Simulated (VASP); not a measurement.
Runs of VASP 6.6.1 on TePdSe. The cell holds a slab with vacuum, 3 atoms: a = 3.843 Å, b = 3.843 Å, c = 30.368 Å, α = 90.00°, β = 90.00°, γ = 120.00°. 

```csv
level,k mesh,cutoff (eV),smearing,grid for exact exchange (PRECFOCK),share of exact exchange,screening parameter,gap on the mesh (eV),largest force (eV/Å)
PBEsol,6 × 6 × 1,400,fermi-dirac 0.2 eV,-,-,-,0.45,0.34
HSE06,4 × 4 × 1,400,gaussian 0.01 eV,Normal,0.25,0.2079 1/Å,0.82,0.28
r2SCAN,6 × 6 × 1,440,gaussian 0.01 eV,-,-,-,0.56,0.02
PBEsol,"6 × 6 × 1, shifted",400,gaussian 0.01 eV,-,-,-,(a),0.35
```

Alike in all rows: task single point; potentials or basis VASP PAW PBE potentials, release 64 (Pd, Se, Te); no spin polarisation; cell as given.

Question: Estimate the missing entries.

Answer: (a) 0.48.

Caveats: some runs use coarse meshes; the PAW data sets were made with another functional, which shifts forces and pressure a little; spin-orbit coupling is left out, which moves the levels of the heavy elements; semilocal functionals underestimate gaps, and a narrow one can read as zero (at least some runs).

A k mesh can miss the band edges, and the runs leave out spin-orbit coupling on Pd, Se, Te.

Wall time of the runs with 3 atoms in the input: HSE06 single point, 5.7 min; PBEsol single point (2 runs), 2 to 10 min each; r2SCAN single point, 8.5 min. They ran on one MPI rank of AMD EPYC 7R43 (Zen 3). Launch command: `mpirun -np 1 vasp_std > vasp.out`. Each time covers all that its run computed. The hosts were shared, so the times are rough.
